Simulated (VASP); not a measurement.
# WSe2 in VASP: single point with PBEsol+D3(BJ)

Aim: the single point of WSe2 with PBEsol+D3(BJ).

Everything below comes from runs of VASP 6.6.1. Logs are shortened: lines on timing, memory, paths and dates and some standing lists are left out, and cuts for length are marked.

### 1 The cell of the first run

The cell holds a sheet with vacuum, 3 atoms: a = 3.240 Å, b = 3.240 Å, c = 30.520 Å, α = 90.00°, β = 90.00°, γ = 120.00°.

### 2 Single point, PBEsol+D3(BJ)

The input, INCAR:

```
SYSTEM = WSe2
PREC = Accurate
ENCUT = 400
EDIFF = 1E-6
ISMEAR = 0
SIGMA = 0.03
LREAL = .False.
LASPH = .True.
NELM = 120
ALGO = Normal
ISIF = 2
LWAVE = .False.
LCHARG = .False.
LDIPOL = .True.
IDIPOL = 3
DIPOL = 0.5 0.5 0.284
GGA = PS
IVDW = 12
NBANDS = 20
GGA_COMPAT = .False.
NELMDL = -8
```

The input, KPOINTS:

```
Automatic mesh
0
Gamma
  12 12 1
  0 0 0
```

The input, POSCAR:

```
WSe2
1.0
    3.2404417638      0.0000000000      0.0000000000
   -1.6202208819      2.8063048870      0.0000000000
    0.0000000000      0.0000000000     30.5199999966
Se W
2 1
Direct
    0.6666666667      0.3333333333      0.2293356804
    0.6666666667      0.3333333333      0.3394716591
    0.3333333333      0.6666666667      0.2844036698
```

Potentials or basis: VASP PAW PBE potentials, release 64 (Se, W_sv).

Started as:

```
$ cat potpaw_PBE.64/Se/POTCAR potpaw_PBE.64/W_sv/POTCAR > POTCAR
$ mpirun -np 1 vasp_std > vasp.out
```

OUTCAR:

```text
SYSTEM = WSe2
   PREC = Accurate
   ENCUT = 400
   EDIFF = 1E-6
   ISMEAR = 0
   LREAL = .False.
   LASPH = .True.
   NELM = 120
   ISIF = 2
   GGA = PS
   IVDW = 12
   NELMDL = -8
 IVDW          = 12

 ion  position               nearest neighbor table
   1  0.667  0.333  0.229-   3 2.51   3 2.51   3 2.51
   2  0.667  0.333  0.339-   3 2.51   3 2.51   3 2.51
   3  0.333  0.667  0.284-   2 2.51   2 2.51   2 2.51   1 2.51   1 2.51   1 2.51

  LATTYP: Found a hexagonal cell.
 ALAT       =     3.2404417638
 C/A-ratio  =     9.4184689068

  Lattice vectors:

 A1 = (   3.2404417638,   0.0000000000,   0.0000000000)
 A2 = (  -1.6202208819,   2.8063048870,   0.0000000000)
 A3 = (   0.0000000000,   0.0000000000,  30.5199999966)

Analysis of symmetry for initial positions (statically):
=====================================================================
 Subroutine PRICEL returns:
 Original cell was already a primitive cell.

 Routine SETGRP: Setting up the symmetry group for a
 hexagonal supercell.

 Subroutine GETGRP returns: Found 12 space group operations
 (whereof  6 operations were pure point group operations)
 out of a pool of 24 trial point group operations.

The static configuration has the point symmetry C_3v.
 The point group associated with its full space group is D_3h.

Analysis of symmetry for dynamics (positions and initial velocities):
=====================================================================
 Subroutine PRICEL returns:
 Original cell was already a primitive cell.

 Routine SETGRP: Setting up the symmetry group for a
 hexagonal supercell.

 Subroutine GETGRP returns: Found 12 space group operations
 (whereof  6 operations were pure point group operations)
 out of a pool of 24 trial point group operations.

The dynamic configuration has the point symmetry C_3v.
 The point group associated with its full space group is D_3h.

 Subroutine INISYM returns: Found 12 space group operations
 (whereof  6 operations are pure point group operations),
 and found     1 'primitive' translations

----------------------------------------------------------------------------------------

                                     Primitive cell

  volume of cell :     277.5387

  direct lattice vectors                    reciprocal lattice vectors
     3.240441764  0.000000000  0.000000000     0.308599899  0.178170235  0.000000000
    -1.620220882  2.806304887  0.000000000     0.000000000  0.356340469  0.000000000
     0.000000000  0.000000000 30.519999997     0.000000000  0.000000000  0.032765400

  length of vectors
     3.240441764  3.240441764 30.519999997     0.356340469  0.356340469  0.032765400

  position of ions in fractional coordinates (direct lattice)
     0.666666667  0.333333333  0.229335680
     0.666666667  0.333333333  0.339471659
     0.333333333  0.666666667  0.284403670

  ion indices of the primitive-cell ions
   primitive index   ion index
                 1           1
                 2           2
                 3           3

----------------------------------------------------------------------------------------

 KPOINTS: Automatic mesh

Automatic generation of k-mesh.
 Grid dimensions read from file:
 generate k-points for:   12   12    1

 Generating k-lattice:

  Cartesian coordinates                     Fractional coordinates (reciprocal lattice)
     0.025716658  0.014847520  0.000000000     0.083333333  0.000000000  0.000000000
     0.000000000  0.029695039  0.000000000     0.000000000  0.083333333  0.000000000
     0.000000000  0.000000000  0.032765400     0.000000000  0.000000000  1.000000000

  Length of vectors
     0.029695039  0.029695039  0.032765400

  Shift w.r.t. Gamma in fractional coordinates (k-lattice)
     0.000000000  0.000000000  0.000000000

 Subroutine IBZKPT returns following result:
 ===========================================

 Found     19 irreducible k-points:

 Following reciprocal coordinates:
            Coordinates               Weight
  0.000000  0.000000  0.000000      1.000000
  0.083333 -0.000000  0.000000      6.000000
  0.166667 -0.000000  0.000000      6.000000
  0.250000 -0.000000  0.000000      6.000000
  0.333333  0.000000  0.000000      6.000000
  0.416667  0.000000  0.000000      6.000000
[... 11 lines left out ...]
  0.333333  0.250000  0.000000     12.000000
  0.333333  0.333333  0.000000      2.000000
   k-points           NKPTS =     19   k-points in BZ     NKDIM =     19   number of bands    NBANDS=     20
   number of dos      NEDOS =    301   number of ions     NIONS =      3
   total plane-waves  NPLWV = 115200
   dimension x,y,z NGX =    24 NGY =   24 NGZ =  200
   dimension x,y,z NGXF=    48 NGYF=   48 NGZF=  400
   ions per type =               2   1
   NGX,Y,Z   is equivalent  to a cutoff of  12.31, 12.31, 10.89 a.u.
   NGXF,Y,Z  is equivalent  to a cutoff of  24.63, 24.63, 21.79 a.u.
 SYSTEM =  WSe2
   PREC   = accura    normal or accurate (medium, high low for compatibility)
   ISTART =      0    job   : 0-new  1-cont  2-samecut
   ICHARG =      2    charge: 1-file 2-atom 10-const
   ISPIN  =      1    spin polarized calculation?
   LNONCOLLINEAR =      F non collinear calculations
   LSORBIT =      F    spin-orbit coupling
   LASPH  =      T    aspherical Exc in radial PAW
   ENCUT  =  400.0 eV  29.40 Ry    5.42 a.u.   5.28  5.28 49.77*2*pi/ulx,y,z
   NELM   =    120;   NELMIN=  2; NELMDL= -8     # of ELM steps
   EDIFF  = 0.1E-05   stopping-criterion for ELM
   LREAL  =      F    real-space projection
   EDIFFG = 0.1E-04   stopping-criterion for IOM
   NSW    =      0    number of steps for IOM
   IBRION =     -1    ionic relax: 0-MD 1-quasi-New 2-CG
   NFREE  =      0    steps in history (QN), initial steepest desc. (CG)
   ISIF   =      2    stress and relaxation
   ISYM   =      2    0-nonsym 1-usesym 2-fastsym
   POTIM  = 0.5000    time-step for ionic-motion
   TEBEG  =    0.0;   TEEND  =   0.0 temperature during run
   PSTRESS=    0.0 pullay stress
   NELECT =      26.0000    total number of electrons
   NUPDOWN=      -1.0000    fix difference up-down
   EMIN   =  10.00;   EMAX   =-10.00  energy-range for DOS
   EFERMI =   0.00;   METHOD = LEGACY
   ISMEAR =     0;   SIGMA  =   0.03  broadening in eV -4-tet -1-fermi 0-gaus
   EFERMI_NEDOS =   21; number of points for ismear=-14 and -15
   IALGO  =     38    algorithm
   IMIX   =      4    mixing-type and parameters
     AMIX     =   0.40;   BMIX     =  1.00
     AMIX_MAG =   1.60;   BMIX_MAG =  1.00
  volume/ion in A,a.u.               =      92.51       624.31
  Fermi-wavevector in a.u.,A,eV,Ry     =   0.743518  1.405045  7.521557  0.552819
  Thomas-Fermi vector in A             =   1.838652
   LORBIT       =      0    0 simple, 1 ext, 2 COOP (PROOUT), +10 PAW based schemes
   GGA     = PS    functional components
   LHFCALC =     F    Hartree Fock is set to
   AEXX    =    0.0000 exact exchange contribution
   IVDW    =    12    specifies the selected vdW correction
   LEPSILON=     F    determine dielectric tensor
   LRPA    =     F    only Hartree local field effects (RPA)
 non-spin polarized calculation
 Gauss-broadening in eV      SIGMA  =   0.03
  energy-cutoff  :      400.00
  volume of cell :      277.54
 maximum number of plane-waves:      5075
 NGX is ok and might be reduce to    24

 dipolmoment           0.000000      0.000000     -0.000017 electrons x Angstroem

 number of electron      26.0000003 magnetization

 dipolmoment           0.000000      0.000000      0.000003 electrons x Angstroem

 Free energy of the ion-electron system (eV)
  ---------------------------------------------------
  ext. energy  EPLUGINS =         0.00000000
  ---------------------------------------------------
  free energy    TOTEN  =       -23.22464864 eV

  energy without entropy =      -23.22464864  energy(sigma->0) =      -23.22464864

 E-fermi :  -2.5108     XC(G=0):  -2.6920

 val. band max:       -2.7152380543   @ k =   0.3333   0.3333   0.0000
 cond. band min:      -1.0655682092   @ k =   0.1667   0.1667   0.0000
 fundamental gap:      1.6496698452
 Fermi energy:        -2.5107837478

 k-point     1 :       0.0000    0.0000    0.0000
  band No.  band energies     occupation
      1     -76.6228      2.00000
      2     -40.9117      2.00000
      3     -40.7296      2.00000
      4     -40.7296      2.00000
      5     -17.7163      2.00000
      6     -16.4163      2.00000
[... 12 lines left out ...]
     19       2.0777      0.00000
     20       2.4224      0.00000

 k-point     2 :       0.0833   -0.0000    0.0000
  band No.  band energies     occupation
      1     -76.6219      2.00000
      2     -40.9081      2.00000
      3     -40.7485      2.00000
      4     -40.7340      2.00000
      5     -17.6039      2.00000
      6     -16.3590      2.00000
[... 12 lines left out ...]
     19       2.2206      0.00000
     20       2.5812      0.00000

 k-point     3 :       0.1667   -0.0000    0.0000
  band No.  band energies     occupation
      1     -76.6195      2.00000
      2     -40.8982      2.00000
      3     -40.7997      2.00000
      4     -40.7460      2.00000
      5     -17.2810      2.00000
      6     -16.1946      2.00000
[... 12 lines left out ...]
     19       2.6260      0.00000
     20       2.9893      0.00000

 k-point     4 :       0.2500   -0.0000    0.0000
  band No.  band energies     occupation
      1     -76.6162      2.00000
      2     -40.8846      2.00000
      3     -40.8688      2.00000
      4     -40.7623      2.00000
      5     -16.7926      2.00000
      6     -15.9485      2.00000
[... 12 lines left out ...]
     19       3.2560      0.00000
     20       3.6347      0.00000

 k-point     5 :       0.3333    0.0000    0.0000
  band No.  band energies     occupation
      1     -76.6130      2.00000
      2     -40.9372      2.00000
      3     -40.8711      2.00000
      4     -40.7785      2.00000
      5     -16.2255      2.00000
      6     -15.6703      2.00000
[... 12 lines left out ...]
     19       3.9714      0.00000
     20       4.0210      0.00000

 k-point     6 :       0.4167    0.0000    0.0000
  band No.  band energies     occupation
      1     -76.6106      2.00000
      2     -40.9867      2.00000
      3     -40.8611      2.00000
      4     -40.7904      2.00000
      5     -15.7314      2.00000
      6     -15.4393      2.00000
[... 12 lines left out ...]
     19       4.2265      0.00000
     20       4.2794      0.00000

 k-point     7 :       0.5000   -0.0000    0.0000
  band No.  band energies     occupation
      1     -76.6097      2.00000
      2     -41.0047      2.00000
      3     -40.8575      2.00000
      4     -40.7947      2.00000
      5     -15.5253      2.00000
      6     -15.3474      2.00000
[... 12 lines left out ...]
     19       4.3708      0.00000
     20       4.4648      0.00000
[... 162 lines left out ...]
 k-point    15 :       0.3333    0.1667    0.0000
  band No.  band energies     occupation
      1     -76.6097      2.00000
      2     -40.9703      2.00000
      3     -40.8575      2.00000
      4     -40.8302      2.00000
      5     -15.5610      2.00000
      6     -15.3417      2.00000
[... 12 lines left out ...]
     19       4.9272      0.00000
     20       5.1693      0.00000

 k-point    16 :       0.4167    0.1667    0.0000
  band No.  band energies     occupation
      1     -76.6090      2.00000
      2     -40.9822      2.00000
      3     -40.8543      2.00000
      4     -40.8377      2.00000
      5     -15.3795      2.00000
      6     -15.2569      2.00000
[... 12 lines left out ...]
     19       5.3742      0.00000
     20       5.6680      0.00000

 k-point    17 :       0.2500    0.2500    0.0000
  band No.  band energies     occupation
      1     -76.6097      2.00000
      2     -40.9540      2.00000
      3     -40.8575      2.00000
      4     -40.8468      2.00000
      5     -15.5726      2.00000
      6     -15.3398      2.00000
[... 12 lines left out ...]
     19       4.7934      0.00000
     20       5.1846      0.00000

 k-point    18 :       0.3333    0.2500    0.0000
  band No.  band energies     occupation
      1     -76.6085      2.00000
      2     -40.9573      2.00000
      3     -40.8745      2.00000
      4     -40.8525      2.00000
      5     -15.2949      2.00000
      6     -15.2023      2.00000
[... 12 lines left out ...]
     19       4.5143      0.00000
     20       5.7746      0.00000

 k-point    19 :       0.3333    0.3333    0.0000
  band No.  band energies     occupation
      1     -76.6081      2.00000
      2     -40.9355      2.00000
      3     -40.9078      2.00000
      4     -40.8507      2.00000
      5     -15.1946      2.00000
      6     -15.1480      2.00000
[... 12 lines left out ...]
     19       3.9111      0.00000
     20       6.0070      0.00000

------------------------ aborting loop because EDIFF is reached ----------------------------------------

 vacuum level on the upper side and lower side of the slab       (xc-potential included)        -0.009        -0.009

 Edisp (eV)   -0.87573

 E8    (eV) :    -0.6110

  FORCE on cell =-STRESS in cart. coord.  units (eV):
  Direction    XX          YY          ZZ          XY          YZ          ZX
  --------------------------------------------------------------------------------------
  -------------------------------------------------------------------------------------
  Total       0.12930     0.12930     0.18897     0.00000     0.00000     0.00000
  in kB       0.74642     0.74642     1.09087     0.00000     0.00000     0.00000
  external pressure =        0.86 kB  Pullay stress =        0.00 kB

 VOLUME and BASIS-vectors are now :
 -----------------------------------------------------------------------------
  energy-cutoff  :      400.00
  volume of cell :      277.54
      direct lattice vectors                 reciprocal lattice vectors
     3.240441764  0.000000000  0.000000000     0.308599899  0.178170235  0.000000000
    -1.620220882  2.806304887  0.000000000     0.000000000  0.356340469  0.000000000
     0.000000000  0.000000000 30.519999997     0.000000000  0.000000000  0.032765400

 POSITION                                       TOTAL-FORCE (eV/Angst)
 -----------------------------------------------------------------------------------
      1.62022      0.93543      6.99932        -0.000000      0.000000     -0.064880
      1.62022      0.93543     10.36068        -0.000000     -0.000000      0.064880
     -0.00000      1.87087      8.68000         0.000000      0.000000      0.000000
 -----------------------------------------------------------------------------------
    total drift:                                0.000000     -0.000000      0.000180

  FREE ENERGIE OF THE ION-ELECTRON SYSTEM (eV)
  ---------------------------------------------------
  free  energy   TOTEN  =       -24.1003754846 eV

  energy  without entropy=      -24.1003754846  energy(sigma->0) =      -24.10037548

 vacuum level on the upper side and lower side of the slab         2.384         2.384
```

Run time: 1.8 min. Hardware: 1 thread of Intel Xeon 8481C, shared host; peak memory 0.37 GiB.

What came out:

* Free energy: -24.1004 eV
* Largest force: 0.065 eV/Å
* Band gap on the k mesh: 1.65 eV (least direct gap 1.81 eV)
* Dispersion energy per atom: -0.292 eV

Forces in eV/Å, atoms in the order of the input:
```
Se   0.000  0.000 -0.065
Se   0.000  0.000  0.065
W    0.000  0.000  0.000
```

Levels at points of the mesh, in eV from the valence-band top:
| k point | band 9 | band 10 | band 11 | band 12 | band 13 | band 14 | band 15 | band 16 | band 17 | band 18 |
| --- | --- | --- | --- | --- | --- | --- | --- | --- | --- | --- |
| (0.00, 0.00, 0.00) | -2.29 | -2.29 | -1.10 | -1.10 | -0.52 | 3.15 | 3.15 | 3.33 | 3.33 | 4.44 |
| (0.50, 0.00, 0.00) | -4.30 | -2.99 | -2.26 | -1.05 | -0.77 | 2.65 | 2.91 | 3.78 | 4.55 | 4.59 |

Caveat: the PAW data sets were made with another functional, which shifts forces and pressure a little; spin-orbit coupling is left out, which moves the levels of the heavy elements.
